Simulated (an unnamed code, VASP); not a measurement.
Si2Se: VASP beside the unnamed code

The input INCAR:

```
ALGO = Normal ; EDIFF = 1E-6
EDIFFG = -0.04 ; ENCUT = 600
GGA = PE ; IBRION = 2
ISIF = 3 ; ISMEAR = 0
LASPH = True ; LCHARG = False
LREAL = False ; LWAVE = False
NELM = 100 ; NSW = 90
PREC = Accurate ; SIGMA = 0.1
```

File KPOINTS:

```
k-points
0
Gamma
  6 6 4
```

File POSCAR:

```
Si2Se
1.0
    3.1442893100      0.0000000000      0.0000000000
   -1.5721446600      2.7230344200      0.0000000000
    0.0000000000      0.0000000000      4.9566023500
Si Se
2 1
Direct
    0.6666666700      0.3333333300      0.7249647000
    0.6666666700      0.3333333300      0.2750353000
    0.0000000000      0.0000000000      0.0000000000
```

Input for the unnamed code:

```yaml
crystal:
  lattice:
    - [3.14428931, 0.0, 0.0]
    - [-1.57214466, 2.72303442, 0.0]
    - [0.0, 0.0, 4.95660235]
  atoms:
    - { symbol: Si, position: [0.66666667, 0.33333333, 0.7249647] }
    - { symbol: Si, position: [0.66666667, 0.33333333, 0.2750353] }
    - { symbol: Se, position: [0.0, 0.0, 0.0] }
basis:
  ecutwfc: 420
kpoints:
  mp_grid: { grid: [6, 6, 4] }
hamiltonian:
  xc: pbe
scf:
  occupations: { method: gaussian, width: 0.1 }
  lower_state_search: "off"
output:
  forces: true
  stress: true
  eigenvalues: true
relax:
  adjacent_minimum: "off"
  f_tol: 0.04
  max_steps: 70
  cell: { stress_tol: 0.4 }
```

Alike in both runs: task relaxation of cell and atoms; functional PBE; k mesh 6 × 6 × 4; occupations gaussian, width 0.1 eV; no spin polarisation.

```csv
,VASP,unnamed code
version,VASP 6.6.1,unnamed code
potentials or method,"VASP PAW PBE potentials, release 64 (Si, Se), cutoff 600 eV","scalar-relativistic, plane waves, PAW"
valence electrons in the cell,14,24
```

The unnamed code gave:

| Property | Result |
| --- | --- |
| gap on the k mesh at the Fermi level, each at its own relaxed structure (eV) | none |
| relaxed volume (Å³/atom) | 19.72 |
| relaxed length of the cell vector where the two differ most in proportion (Å) | 3.383 |

**Question.** What did VASP give for the same quantities?

**Answer.** gap on the k mesh at the Fermi level, each at its own relaxed structure (eV): none; relaxed volume (Å³/atom): 19.76; relaxed length of the cell vector where the two differ most in proportion (Å): 3.387.

A gap of «none» marks a metal or a gap that the smearing closes. VASP's potentials hold 14 valence electrons a cell and the unnamed code's 24, so a difference there can come from the potentials and not from the codes.

The k mesh is coarse, so the values compare programs but aren't converged. Noted on VASP's run: the volume moved by over 15 %.

Time and hardware:

- unnamed code: 20 s of wall time on 1 thread of an Arm Neoverse V1, started by `dft run input.yaml --threads 1 --pin off --max-ram 2560MiB --backend cpu --events-out ev --progress --plain --runs-dir out`.

Each time is that of a single run on a host shared with other jobs, which can slow it. The unnamed code's time covers its whole relaxation, of 10 steps. The unnamed code was a development build.
